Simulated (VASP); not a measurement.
Wanted: the native input for a VASP 6.6.1 run.

| Item | Value |
| --- | --- |
| Task | single point |
| Functional | PBE |
| Potentials or basis | VASP PAW PBE potentials, release 64 (Be, Se, O) |
| Cutoff | 600 eV |
| k mesh | 2 × 3 × 3 |
| Occupations | gaussian, width 0.15 eV |
| Spin | no spin polarisation |
| Dipole correction | no |
| Further INCAR settings | ALGO = Normal; EDIFF = 1e-06; NBANDS = 47 |

The structure of Be2SeO4 lies in POSCAR:

```
Be2SeO4
1.0
    5.7061871939      0.0000000000      0.0000000000
    0.0000000000      6.2442711074      0.0000000000
    0.0000000000      0.0000000000      4.5762196081
Be Se O
4 2 8
Direct
    0.2796170991      0.6417029946      0.4923976199
    0.7203829009      0.6417029946      0.4923976199
    0.2203829009      0.3582970054      0.9923976199
    0.7796170991      0.3582970054      0.9923976199
    0.0000000000      0.7864615682     -0.0203108990
    0.5000000000      0.2135384318      0.4796891010
    0.7718948132      0.6201248360      0.8660605857
    0.2281051868      0.6201248360      0.8660605857
    0.0000000000      0.7244558719      0.3569235671
    0.0000000000      0.2360151845      0.9304709207
    0.7281051868      0.3798751640      0.3660605857
    0.2718948132      0.3798751640      0.3660605857
    0.5000000000      0.2755441281      0.8569235671
    0.5000000000      0.7639848155      0.4304709207
```

The input as run:

INCAR

```
PREC = Accurate
ENCUT = 600
EDIFF = 1E-6
ISMEAR = 0
SIGMA = 0.15
LREAL = False
LASPH = True
NELM = 120
ALGO = Normal
ISIF = 2
LWAVE = False
LCHARG = False
GGA = PE
NBANDS = 47
GGA_COMPAT = False
```

KPOINTS

```
Automatic mesh
0
Gamma
  2 3 3
```

Potentials or basis: VASP PAW PBE potentials, release 64 (Be, Se, O).

The run is started by

```sh
$ cat potpaw_PBE.64/Be/POTCAR potpaw_PBE.64/Se/POTCAR potpaw_PBE.64/O/POTCAR > POTCAR
$ mpirun -np 1 vasp_std > vasp.out
```

It gave:

| Quantity | Value |
| --- | --- |
| Pressure | 0.6 GPa |
| Largest force | 0.238 eV/Å |
| Band gap on the k mesh | 2.90 eV (least direct gap 2.99 eV) |

Caveat: the k points lie up to 0.55 Å⁻¹ apart.

It took 86 s on 1 thread of Intel Xeon 8481C, with other jobs on the host, peak memory 0.33 GiB.
